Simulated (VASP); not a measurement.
# Rh (Fm-3m) in VASP: notebook

The runs below take Rh through single point, with PBEsol.

All numbers are computed with VASP 6.6.1; they aren't measurements. Logs are shortened: lines on timing, memory, paths and dates and some standing lists are left out, and cuts for length are marked.

## (1) The cell of the first run

It takes space group Fm-3m (No. 225, cubic). The conventional cell has a = 3.757 Å, b = 3.757 Å, c = 3.757 Å, α = 90.00°, β = 90.00°, γ = 90.00°. Within 3.5 Å of Rh (site symmetry m-3m) lie 12 Rh at 2.66 Å.

## (2) Single point, PBEsol

The input, INCAR:

```
PREC = Accurate
ENCUT = 500
EDIFF = 1E-6
ISMEAR = 0
SIGMA = 0.1
LREAL = False
LASPH = True
NELM = 120
ALGO = Normal
ISIF = 2
LWAVE = False
LCHARG = False
GGA = PS
NBANDS = 14
GGA_COMPAT = False
```

The input, KPOINTS:

```
Automatic mesh
0
Gamma
  15 15 15
```

The input, POSCAR:

```
Rh
1.0
    0.0000000000      1.8786784872      1.8786784872
    1.8786784872      0.0000000000      1.8786784872
    1.8786784872      1.8786784872      0.0000000000
Rh
1
Direct
    0.0000000000      0.0000000000      0.0000000000
```

Potentials or basis: VASP PAW PBE potentials, release 64 (Rh_pv).

Run with:

```bash
cat potpaw_PBE.64/Rh_pv/POTCAR > POTCAR
mpirun -np 1 vasp_std > vasp.out
```

OUTCAR:

```text
PREC = Accurate
   ENCUT = 500
   EDIFF = 1E-6
   ISMEAR = 0
   LREAL = False
   LASPH = True
   NELM = 120
   ISIF = 2
   GGA = PS

 ion  position               nearest neighbor table
   1  0.000  0.000  0.000-

  LATTYP: Found a face centered cubic cell.
 ALAT       =     3.7573569744

  Lattice vectors:

 A1 = (   0.0000000000,   1.8786784872,   1.8786784872)
 A2 = (   1.8786784872,   0.0000000000,   1.8786784872)
 A3 = (   1.8786784872,   1.8786784872,   0.0000000000)

Analysis of symmetry for initial positions (statically):
=====================================================================
 Subroutine PRICEL returns:
 Original cell was already a primitive cell.

 Routine SETGRP: Setting up the symmetry group for a
 face centered cubic supercell.

 Subroutine GETGRP returns: Found 48 space group operations
 (whereof 48 operations were pure point group operations)
 out of a pool of 48 trial point group operations.

The static configuration has the point symmetry O_h .

Analysis of symmetry for dynamics (positions and initial velocities):
=====================================================================
 Subroutine PRICEL returns:
 Original cell was already a primitive cell.

 Routine SETGRP: Setting up the symmetry group for a
 face centered cubic supercell.

 Subroutine GETGRP returns: Found 48 space group operations
 (whereof 48 operations were pure point group operations)
 out of a pool of 48 trial point group operations.

The dynamic configuration has the point symmetry O_h .

 Subroutine INISYM returns: Found 48 space group operations
 (whereof 48 operations are pure point group operations),
 and found     1 'primitive' translations

----------------------------------------------------------------------------------------

                                     Primitive cell

  volume of cell :      13.2613

  direct lattice vectors                    reciprocal lattice vectors
     0.000000000  1.878678487  1.878678487    -0.266144528  0.266144528  0.266144528
     1.878678487  0.000000000  1.878678487     0.266144528 -0.266144528  0.266144528
     1.878678487  1.878678487  0.000000000     0.266144528  0.266144528 -0.266144528

  length of vectors
     2.656852596  2.656852596  2.656852596     0.460975845  0.460975845  0.460975845

  position of ions in fractional coordinates (direct lattice)
     0.000000000  0.000000000  0.000000000

  ion indices of the primitive-cell ions
[... 81 lines left out ...]
   ISYM   =      2    0-nonsym 1-usesym 2-fastsym
   POTIM  = 0.5000    time-step for ionic-motion
   TEBEG  =    0.0;   TEEND  =   0.0 temperature during run
   PSTRESS=    0.0 pullay stress
   NELECT =      15.0000    total number of electrons
   NUPDOWN=      -1.0000    fix difference up-down
   EMIN   =  10.00;   EMAX   =-10.00  energy-range for DOS
   EFERMI =   0.00;   METHOD = LEGACY
   ISMEAR =     0;   SIGMA  =   0.10  broadening in eV -4-tet -1-fermi 0-gaus
   EFERMI_NEDOS =   21; number of points for ismear=-14 and -15
   IALGO  =     38    algorithm
   IMIX   =      4    mixing-type and parameters
     AMIX     =   0.40;   BMIX     =  1.00
     AMIX_MAG =   1.60;   BMIX_MAG =  1.00
  volume/ion in A,a.u.               =      13.26        89.49
  Fermi-wavevector in a.u.,A,eV,Ry     =   1.705727  3.223356 39.586201  2.909504
  Thomas-Fermi vector in A             =   2.784894
   LORBIT       =      0    0 simple, 1 ext, 2 COOP (PROOUT), +10 PAW based schemes
   GGA     = PS    functional components
   LHFCALC =     F    Hartree Fock is set to
   AEXX    =    0.0000 exact exchange contribution
   IVDW    =     0    specifies the selected vdW correction
   LEPSILON=     F    determine dielectric tensor
   LRPA    =     F    only Hartree local field effects (RPA)
 non-spin polarized calculation
 Gauss-broadening in eV      SIGMA  =   0.10
  energy-cutoff  :      500.00
  volume of cell :       13.26
 maximum number of plane-waves:       347
   NGX =  9   NGY =  9   NGZ =  9

 number of electron      15.0000003 magnetization

 Free energy of the ion-electron system (eV)
  ---------------------------------------------------
  ext. energy  EPLUGINS =         0.00000000
  ---------------------------------------------------
  free energy    TOTEN  =        -8.13741673 eV

  energy without entropy =       -8.13090750  energy(sigma->0) =       -8.13416212

 E-fermi :  12.4499     XC(G=0): -14.4532

 val. band max:       12.4491079399   @ k =   0.3333   0.1333   0.0000
 cond. band min:      12.4659497326   @ k =  -0.4667   0.4000   0.0000
 fundamental gap:      0.0168417927
 Fermi energy:        12.4498706778

 k-point     1 :       0.0000    0.0000    0.0000
  band No.  band energies     occupation
      1     -33.9749      2.00000
      2     -33.9749      2.00000
      3     -33.9749      2.00000
      4       4.1064      2.00000
      5       9.1516      2.00000
      6       9.1516      2.00000
      7       9.1516      2.00000
      8      11.3874      2.00000
      9      11.3874      2.00000
     10      28.3307      0.00000
     11      32.6747      0.00000
     12      33.9898      0.00000
     13      33.9898      0.00000
     14      33.9898      0.00000
[... 377 lines left out ...]
      1     -34.2128      2.00000
      2     -34.0520      2.00000
      3     -34.0450      2.00000
      4       5.5994      2.00000
      5       8.2606      2.00000
      6       9.8315      2.00000
      7       9.9122      2.00000
      8      10.6499      2.00000
      9      11.7667      2.00000
     10      30.4704      0.00000
     11      30.9515      0.00000
     12      32.6771      0.00000
     13      33.8727      0.00000
     14      34.3560      0.00000

 [... further k-points ...]

------------------------ aborting loop because EDIFF is reached ----------------------------------------

  FORCE on cell =-STRESS in cart. coord.  units (eV):
  Direction    XX          YY          ZZ          XY          YZ          ZX
  --------------------------------------------------------------------------------------
  -------------------------------------------------------------------------------------
  Total        0.4571741      0.4571741      0.4571741     -0.0000000     -0.0000000      0.0000000
  in kB       55.2337818     55.2337818     55.2337818     -0.0000000     -0.0000000      0.0000000
  external PRESSURE =      55.2337818 kB  Pullay stress =       0.0000000 kB

 VOLUME and BASIS-vectors are now :
 -----------------------------------------------------------------------------
  energy-cutoff  :      500.00
  volume of cell :       13.26
      direct lattice vectors                 reciprocal lattice vectors
     0.000000000  1.878678487  1.878678487    -0.266144528  0.266144528  0.266144528
     1.878678487  0.000000000  1.878678487     0.266144528 -0.266144528  0.266144528
     1.878678487  1.878678487  0.000000000     0.266144528  0.266144528 -0.266144528

 POSITION                                       TOTAL-FORCE (eV/Angst)
 -----------------------------------------------------------------------------------
      0.00000      0.00000      0.00000         0.000000      0.000000      0.000000
 -----------------------------------------------------------------------------------
    total drift:                                0.000000      0.000000      0.000000

  FREE ENERGIE OF THE ION-ELECTRON SYSTEM (eV)
  ---------------------------------------------------
  free  energy   TOTEN  =        -8.1374167309 eV

  energy  without entropy=       -8.1309075023  energy(sigma->0) =       -8.13416212
```

OSZICAR:

```text
N       E                     dE             d eps       ncg     rms          rms(c)
DAV:   1     0.117052107799E+03    0.11705E+03   -0.86297E+03  3392   0.112E+03
DAV:   2    -0.725313759377E+01   -0.12431E+03   -0.11882E+03  3726   0.338E+02
DAV:   3    -0.876275356207E+01   -0.15096E+01   -0.15073E+01  3966   0.408E+01
DAV:   4    -0.876805595504E+01   -0.53024E-02   -0.53023E-02  3834   0.249E+00
DAV:   5    -0.876809967823E+01   -0.43723E-04   -0.43723E-04  3906   0.199E-01    0.120E+01
DAV:   6    -0.816715889534E+01    0.60094E+00   -0.95219E-01  3534   0.137E+01    0.390E+00
DAV:   7    -0.814255838213E+01    0.24601E-01   -0.24701E-02  3888   0.196E+00    0.172E+00
DAV:   8    -0.813766098678E+01    0.48974E-02   -0.45447E-03  3492   0.933E-01    0.273E-01
DAV:   9    -0.813741175221E+01    0.24923E-03   -0.15311E-04  3570   0.174E-01    0.244E-02
DAV:  10    -0.813741649252E+01   -0.47403E-05   -0.23221E-06  3718   0.182E-02    0.561E-03
DAV:  11    -0.813741673089E+01   -0.23837E-06   -0.40034E-07  1890   0.895E-03
   1 F= -.81374167E+01 E0= -.81341621E+01  d E =-.650923E-02
```

Run time: 14 s. Hardware: 1 thread of Intel Xeon 8481C, shared host; peak memory 0.14 GiB.

Results:

```
Free energy            : -8.1374 eV
Pressure               : 5.5 GPa
Band gap on the k mesh : zero (an odd number of electrons rules out a gap without spin polarisation)
```

Caveat: the cell stands under pressure; the PAW data sets were made with another functional, which shifts forces and pressure a little.

## (3) Single point, PBEsol

This run uses another cell than the first one, of 14.08 Å³/atom.

The input, INCAR:

```
SYSTEM = Rh
ALGO = Normal
EDIFF = 1E-6
ENCUT = 500
GGA = PS
GGA_COMPAT = .False.
ISIF = 2
ISMEAR = 0
LASPH = .True.
LCHARG = .True.
LELF = .True.
LREAL = .False.
LVHAR = .True.
LWAVE = .False.
NBANDS = 14
NELM = 120
PREC = Accurate
SIGMA = 0.1
```

The input, KPOINTS:

```
k-points
0
Gamma
  15 15 15
  0 0 0
```

The input, POSCAR:

```
Rh
1.0
    0.0000000000      1.9166418162      1.9166418162
    1.9166418162      0.0000000000      1.9166418162
    1.9166418162      1.9166418162      0.0000000000
Rh
1
Direct
    0.0000000000      0.0000000000      0.0000000000
```

Potentials or basis: VASP PAW PBE potentials, release 64 (Rh_pv).

Run with:

```bash
cat potpaw_PBE.64/Rh_pv/POTCAR > POTCAR
mpirun -np 1 vasp_std > vasp.out
```

OUTCAR:

```text
SYSTEM = Rh
   EDIFF = 1E-6
   ENCUT = 500
   GGA = PS
   ISIF = 2
   ISMEAR = 0
   LASPH = .True.
   LREAL = .False.
   NELM = 120
   PREC = Accurate

 ion  position               nearest neighbor table
   1  0.000  0.000  0.000-

  LATTYP: Found a face centered cubic cell.
 ALAT       =     3.8332836324

  Lattice vectors:

 A1 = (   0.0000000000,   1.9166418162,   1.9166418162)
 A2 = (   1.9166418162,   0.0000000000,   1.9166418162)
 A3 = (   1.9166418162,   1.9166418162,   0.0000000000)

Analysis of symmetry for initial positions (statically):
=====================================================================
 Subroutine PRICEL returns:
 Original cell was already a primitive cell.

 Routine SETGRP: Setting up the symmetry group for a
 face centered cubic supercell.

 Subroutine GETGRP returns: Found 48 space group operations
 (whereof 48 operations were pure point group operations)
 out of a pool of 48 trial point group operations.

The static configuration has the point symmetry O_h .

[... 166 lines left out ...]
  band No.  band energies     occupation
      1     -34.9839      2.00000
      2     -34.9839      2.00000
      3     -34.9839      2.00000
      4       3.4433      2.00000
      5       8.3309      2.00000
      6       8.3309      2.00000
      7       8.3309      2.00000
      8      10.3648      2.00000
      9      10.3648      2.00000
     10      27.2696      0.00000
     11      31.7359      0.00000
     12      32.5845      0.00000
     13      32.5845      0.00000
     14      32.5845      0.00000
[... 377 lines left out ...]
      1     -35.1764      2.00000
      2     -35.0468      2.00000
      3     -35.0411      2.00000
      4       4.8640      2.00000
      5       7.5239      2.00000
      6       8.9551      2.00000
      7       9.0262      2.00000
      8       9.7030      2.00000
      9      10.7112      2.00000
     10      29.0919      0.00000
     11      29.5625      0.00000
     12      31.7367      0.00000
     13      32.1610      0.00000
     14      32.6971      0.00000

 [... further k-points ...]

------------------------ aborting loop because EDIFF is reached ----------------------------------------

  FORCE on cell =-STRESS in cart. coord.  units (eV):
  Direction    XX          YY          ZZ          XY          YZ          ZX
  --------------------------------------------------------------------------------------
  -------------------------------------------------------------------------------------
  Total       -0.9851540     -0.9851540     -0.9851540     -0.0000000     -0.0000000      0.0000000
  in kB     -112.0887041   -112.0887041   -112.0887041     -0.0000000     -0.0000000      0.0000000
  external PRESSURE =    -112.0887041 kB  Pullay stress =       0.0000000 kB

 VOLUME and BASIS-vectors are now :
 -----------------------------------------------------------------------------
  energy-cutoff  :      500.00
  volume of cell :       14.08
      direct lattice vectors                 reciprocal lattice vectors
     0.000000000  1.916641816  1.916641816    -0.260872948  0.260872948  0.260872948
     1.916641816  0.000000000  1.916641816     0.260872948 -0.260872948  0.260872948
     1.916641816  1.916641816  0.000000000     0.260872948  0.260872948 -0.260872948

 POSITION                                       TOTAL-FORCE (eV/Angst)
 -----------------------------------------------------------------------------------
      0.00000      0.00000      0.00000         0.000000      0.000000      0.000000
 -----------------------------------------------------------------------------------
    total drift:                                0.000000     -0.000000      0.000000

  FREE ENERGIE OF THE ION-ELECTRON SYSTEM (eV)
  ---------------------------------------------------
  free  energy   TOTEN  =        -8.1206037693 eV

  energy  without entropy=       -8.1134308372  energy(sigma->0) =       -8.11701730
```

OSZICAR:

```text
N       E                     dE             d eps       ncg     rms          rms(c)
DAV:   1     0.114506374418E+03    0.11451E+03   -0.85723E+03  3366   0.112E+03
DAV:   2    -0.730066190182E+01   -0.12181E+03   -0.11631E+03  3696   0.330E+02
DAV:   3    -0.876162127823E+01   -0.14610E+01   -0.14587E+01  4158   0.401E+01
DAV:   4    -0.876707990556E+01   -0.54586E-02   -0.54583E-02  3822   0.251E+00
DAV:   5    -0.876712821019E+01   -0.48305E-04   -0.48305E-04  4038   0.209E-01    0.104E+01
DAV:   6    -0.814348048104E+01    0.62365E+00   -0.10561E+00  3576   0.142E+01    0.308E+00
DAV:   7    -0.812533692929E+01    0.18144E-01   -0.22114E-02  3870   0.161E+00    0.147E+00
DAV:   8    -0.812074531251E+01    0.45916E-02   -0.38825E-03  3594   0.847E-01    0.167E-01
DAV:   9    -0.812059898231E+01    0.14633E-03   -0.13484E-04  3606   0.162E-01    0.193E-02
DAV:  10    -0.812060363114E+01   -0.46488E-05   -0.24604E-06  3770   0.181E-02    0.326E-03
DAV:  11    -0.812060376933E+01   -0.13819E-06   -0.31263E-07  1872   0.775E-03
   1 F= -.81206038E+01 E0= -.81170173E+01  d E =-.717293E-02
```

Wall time 16 s (1 thread of Intel Xeon 8481C, shared host); peak memory 0.14 GiB.

Results:

| Property | Result |
| --- | --- |
| Free energy | -8.1206 eV |
| Pressure | -11.2 GPa |
| Band gap on the k mesh | zero (an odd number of electrons rules out a gap without spin polarisation) |

Caveat: the cell stands under tension; the PAW data sets were made with another functional, which shifts forces and pressure a little.

(Part 1 of 2 ends here.)
